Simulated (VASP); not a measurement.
# Sb (R-3) in VASP: further runs, part 2 of 2

VASP 6.6.1. The steps go on from the part before.

## 4. Single point, PBE

This run uses another cell than the first one, of 35.41 Å³/atom.

INCAR

```
SYSTEM = Sb
PREC     = Accurate       ! precision mode
ENCUT    = 520            ! plane-wave cutoff, eV
EDIFF    = 1E-6           ! SCF threshold, eV
ISMEAR   = 0              ! smearing method
SIGMA    = 0.1            ! smearing width, eV
LREAL    = .FALSE.        ! projectors in reciprocal space
LASPH    = .TRUE.         ! aspherical terms in the spheres
NELM     = 60             ! most SCF steps
ALGO     = Normal         ! electronic algorithm
ISIF     = 2              ! what is computed and relaxed
LWAVE    = .FALSE.        ! write WAVECAR
LCHARG   = .FALSE.        ! write CHGCAR
GGA      = PE             ! functional
NBANDS   = 24             ! bands
```

KPOINTS

```
regular mesh
0
G
  6 6 6
  0 0 0
```

POSCAR

```
Sb
1.0
    5.6352480262      3.2535119649      1.9310961179
   -5.6352480262      3.2535119649      1.9310961179
    0.0000000000     -6.5070239298      1.9310961179
Sb
6
Direct
    0.4343718521      0.2630538564      0.9830772508
    0.9830772508      0.4343718521      0.2630538564
    0.2630538564      0.9830772508      0.4343718521
    0.5656281479      0.7369461436      0.0169227492
    0.0169227492      0.5656281479      0.7369461436
    0.7369461436      0.0169227492      0.5656281479
```

Potentials or basis: VASP PAW PBE potentials, release 64 (Sb).

Command:

```sh
$ cat potpaw_PBE.64/Sb/POTCAR > POTCAR
$ mpirun -np 1 vasp_std > vasp.out
```

OUTCAR:

```text
SYSTEM = Sb
   PREC = Accurate
   ENCUT = 520
   EDIFF = 1E-6
   ISMEAR = 0
   LREAL = .FALSE.
   LASPH = .TRUE.
   NELM = 60
   ISIF = 2
   GGA = PE

 ion  position               nearest neighbor table
   1  0.434  0.263  0.983-   4 2.88   2 2.92   3 2.92   6 3.67   5 3.67
   2  0.983  0.434  0.263-   5 2.88   1 2.92   3 2.92   4 3.67   6 3.67
   3  0.263  0.983  0.434-   6 2.88   2 2.92   1 2.92   4 3.67   5 3.67
   4  0.566  0.737  0.017-   1 2.88   5 2.92   6 2.92   3 3.67   2 3.67
   5  0.017  0.566  0.737-   2 2.88   4 2.92   6 2.92   1 3.67   3 3.67
   6  0.737  0.017  0.566-   3 2.88   5 2.92   4 2.92   1 3.67   2 3.67

  LATTYP: Found a trigonal (rhomboedric) cell.
 ALAT       =     6.7875247800
 COS(alpha) =    -0.3785839264

  Lattice vectors:

 A1 = (   5.6352480262,   3.2535119649,   1.9310961179)
 A2 = (  -5.6352480262,   3.2535119649,   1.9310961179)
 A3 = (   0.0000000000,  -6.5070239298,   1.9310961179)

Analysis of symmetry for initial positions (statically):
=====================================================================
 Subroutine PRICEL returns:
 Original cell was already a primitive cell.

 Routine SETGRP: Setting up the symmetry group for a
 trigonal (rhombohedral) supercell.

 Subroutine GETGRP returns: Found  6 space group operations
 (whereof  6 operations were pure point group operations)
 out of a pool of 12 trial point group operations.

The static configuration has the point symmetry S_6 .

Analysis of symmetry for dynamics (positions and initial velocities):
=====================================================================
 Subroutine PRICEL returns:
 Original cell was already a primitive cell.

 Routine SETGRP: Setting up the symmetry group for a
 trigonal (rhombohedral) supercell.

 Subroutine GETGRP returns: Found  6 space group operations
 (whereof  6 operations were pure point group operations)
 out of a pool of 12 trial point group operations.

The dynamic configuration has the point symmetry S_6 .

 Subroutine INISYM returns: Found  6 space group operations
 (whereof  6 operations are pure point group operations),
 and found     1 'primitive' translations

----------------------------------------------------------------------------------------

                                     Primitive cell

  volume of cell :     212.4323

  direct lattice vectors                    reciprocal lattice vectors
     5.635248026  3.253511965  1.931096118     0.088727239  0.051226695  0.172613538
    -5.635248026  3.253511965  1.931096118    -0.088727239  0.051226695  0.172613538
     0.000000000 -6.507023930  1.931096118     0.000000000 -0.102453391  0.172613538

  length of vectors
     6.787524780  6.787524780  6.787524780     0.200728999  0.200728999  0.200728999

  position of ions in fractional coordinates (direct lattice)
     0.434371852  0.263053856  0.983077251
     0.983077251  0.434371852  0.263053856
     0.263053856  0.983077251  0.434371852
     0.565628148  0.736946144  0.016922749
     0.016922749  0.565628148  0.736946144
     0.736946144  0.016922749  0.565628148

  ion indices of the primitive-cell ions
   primitive index   ion index
                 1           1
                 2           2
                 3           3
                 4           4
[... 32 lines left out ...]
  0.166667 -0.000000 -0.000000      6.000000
  0.333333  0.000000 -0.000000      6.000000
  0.500000  0.000000  0.000000      3.000000
  0.166667  0.166667 -0.000000      6.000000
  0.333333  0.166667 -0.000000      6.000000
[... 16 lines left out ...]
  0.333333  0.333333  0.166667      6.000000
  0.500000  0.333333  0.166667      6.000000
 [... further k-points ...]
   k-points           NKPTS =     40   k-points in BZ     NKDIM =     40   number of bands    NBANDS=     24
   number of dos      NEDOS =    301   number of ions     NIONS =      6
   total plane-waves  NPLWV = 125000
   dimension x,y,z NGX =    50 NGY =   50 NGZ =   50
   dimension x,y,z NGXF=   100 NGYF=  100 NGZF=  100
   ions per type =               6
   NGX,Y,Z   is equivalent  to a cutoff of  12.25, 12.25, 12.25 a.u.
   NGXF,Y,Z  is equivalent  to a cutoff of  24.49, 24.49, 24.49 a.u.
 SYSTEM =  Sb
   PREC   = accura    normal or accurate (medium, high low for compatibility)
   ISTART =      0    job   : 0-new  1-cont  2-samecut
   ICHARG =      2    charge: 1-file 2-atom 10-const
   ISPIN  =      1    spin polarized calculation?
   LNONCOLLINEAR =      F non collinear calculations
   LSORBIT =      F    spin-orbit coupling
   LASPH  =      T    aspherical Exc in radial PAW
   ENCUT  =  520.0 eV  38.22 Ry    6.18 a.u.  12.62 12.62 12.62*2*pi/ulx,y,z
   NELM   =     60;   NELMIN=  2; NELMDL= -5     # of ELM steps
   EDIFF  = 0.1E-05   stopping-criterion for ELM
   LREAL  =      F    real-space projection
   EDIFFG = 0.1E-04   stopping-criterion for IOM
   NSW    =      0    number of steps for IOM
   IBRION =     -1    ionic relax: 0-MD 1-quasi-New 2-CG
   NFREE  =      0    steps in history (QN), initial steepest desc. (CG)
   ISIF   =      2    stress and relaxation
   ISYM   =      2    0-nonsym 1-usesym 2-fastsym
   POTIM  = 0.5000    time-step for ionic-motion
   TEBEG  =    0.0;   TEEND  =   0.0 temperature during run
   PSTRESS=    0.0 pullay stress
   NELECT =      30.0000    total number of electrons
   NUPDOWN=      -1.0000    fix difference up-down
   EMIN   =  10.00;   EMAX   =-10.00  energy-range for DOS
   EFERMI =   0.00;   METHOD = LEGACY
   ISMEAR =     0;   SIGMA  =   0.10  broadening in eV -4-tet -1-fermi 0-gaus
   EFERMI_NEDOS =   21; number of points for ismear=-14 and -15
   IALGO  =     38    algorithm
   IMIX   =      4    mixing-type and parameters
     AMIX     =   0.40;   BMIX     =  1.00
     AMIX_MAG =   1.60;   BMIX_MAG =  1.00
  volume/ion in A,a.u.               =      35.41       238.93
  Fermi-wavevector in a.u.,A,eV,Ry     =   0.852527  1.611043  9.888757  0.726803
  Thomas-Fermi vector in A             =   1.968829
   LORBIT       =      0    0 simple, 1 ext, 2 COOP (PROOUT), +10 PAW based schemes
   GGA     = PE    functional components
   LHFCALC =     F    Hartree Fock is set to
   AEXX    =    0.0000 exact exchange contribution
   IVDW    =     0    specifies the selected vdW correction
   LEPSILON=     F    determine dielectric tensor
   LRPA    =     F    only Hartree local field effects (RPA)
 non-spin polarized calculation
 Gauss-broadening in eV      SIGMA  =   0.10
  energy-cutoff  :      520.00
  volume of cell :      212.43
 maximum number of plane-waves:      5740
   NGX = 25   NGY = 25   NGZ = 25

 number of electron      30.0000002 magnetization

 Free energy of the ion-electron system (eV)
  ---------------------------------------------------
  ext. energy  EPLUGINS =         0.00000000
  ---------------------------------------------------
  free energy    TOTEN  =       -24.41427059 eV

  energy without entropy =      -24.41422964  energy(sigma->0) =      -24.41425011

 E-fermi :   5.2530     XC(G=0):  -8.7433

 val. band max:        5.0620107689   @ k =   0.5000   0.5000   0.5000
 cond. band min:       5.4483060265   @ k =   0.5000   0.5000   0.0000
 fundamental gap:      0.3862952576
 Fermi energy:         5.2529930749

 k-point     1 :       0.0000    0.0000    0.0000
  band No.  band energies     occupation
      1      -6.6709      2.00000
      2      -4.0181      2.00000
      3      -3.6519      2.00000
      4      -3.6519      2.00000
      5      -2.1605      2.00000
      6      -2.1605      2.00000
[... 637 lines left out ...]
     23       8.9187      0.00000
     24       9.5165      0.00000

 [... further k-points ...]

------------------------ aborting loop because EDIFF is reached ----------------------------------------

  FORCE on cell =-STRESS in cart. coord.  units (eV):
  Direction    XX          YY          ZZ          XY          YZ          ZX
  --------------------------------------------------------------------------------------
  -------------------------------------------------------------------------------------
  Total        0.1553251      0.1553251      0.0762859     -0.0000002      0.0000000      0.0000000
  in kB        1.1714715      1.1714715      0.5753529     -0.0000015      0.0000000      0.0000000
  external PRESSURE =       0.9727653 kB  Pullay stress =       0.0000000 kB

 VOLUME and BASIS-vectors are now :
 -----------------------------------------------------------------------------
  energy-cutoff  :      520.00
  volume of cell :      212.43
      direct lattice vectors                 reciprocal lattice vectors
     5.635248026  3.253511965  1.931096118     0.088727239  0.051226695  0.172613538
    -5.635248026  3.253511965  1.931096118    -0.088727239  0.051226695  0.172613538
     0.000000000 -6.507023930  1.931096118     0.000000000 -0.102453391  0.172613538

 POSITION                                       TOTAL-FORCE (eV/Angst)
 -----------------------------------------------------------------------------------
      0.96542     -4.12782      3.24521         0.010908     -0.070164      0.004512
      3.09209      2.89999      3.24521         0.055310      0.044528      0.004512
     -4.05751      1.22783      3.24521        -0.066217      0.025636      0.004512
     -0.96542      4.12782      2.54808        -0.010908      0.070164     -0.004512
     -3.09209     -2.89999      2.54808        -0.055310     -0.044528     -0.004512
      4.05751     -1.22783      2.54808         0.066217     -0.025636     -0.004512
 -----------------------------------------------------------------------------------
    total drift:                               -0.000000      0.000000      0.000000

  FREE ENERGIE OF THE ION-ELECTRON SYSTEM (eV)
  ---------------------------------------------------
  free  energy   TOTEN  =       -24.4142705920 eV

  energy  without entropy=      -24.4142296379  energy(sigma->0) =      -24.41425011
```

Wall time 2.5 min (1 thread of Intel Xeon Platinum 8488C (Sapphire Rapids), shared host); peak memory 0.41 GiB.

What came out:

- Free energy: -24.4143 eV
- Pressure: 0.1 GPa
- Largest force: 0.071 eV/Å

Forces in eV/Å, atoms in the order of the input:
```
Sb   0.011 -0.070  0.005
Sb   0.055  0.045  0.005
Sb  -0.066  0.026  0.005
Sb  -0.011  0.070 -0.005
Sb  -0.055 -0.045 -0.005
Sb   0.066 -0.026 -0.005
```

Caveat: spin-orbit coupling is left out, which moves the levels of the heavy elements.

## 5. Overview

```tsv
cell	smearing	pressure (GPa)	largest force (eV/Å)
a = 6.678 Å, angles 112.0°, 6 atoms, atomic positions A	gaussian 0.02 eV	0.6	0.05
a = 6.762 Å, angles 112.1°, 6 atoms, atomic positions B	gaussian 0.02 eV	0.1	0.05
a = 6.788 Å, angles 112.2°, 6 atoms, atomic positions C	gaussian 0.1 eV	0.1	0.07
```

Alike in all rows: task single point; level PBE; potentials or basis VASP PAW PBE potentials, release 64 (Sb); no spin polarisation; k mesh 6 × 6 × 6; cutoff (eV) 520.

Caveats: spin-orbit coupling is left out, which moves the levels of the heavy elements.

Total energies depend on the potentials used, so only differences within one code and one set of settings carry meaning.
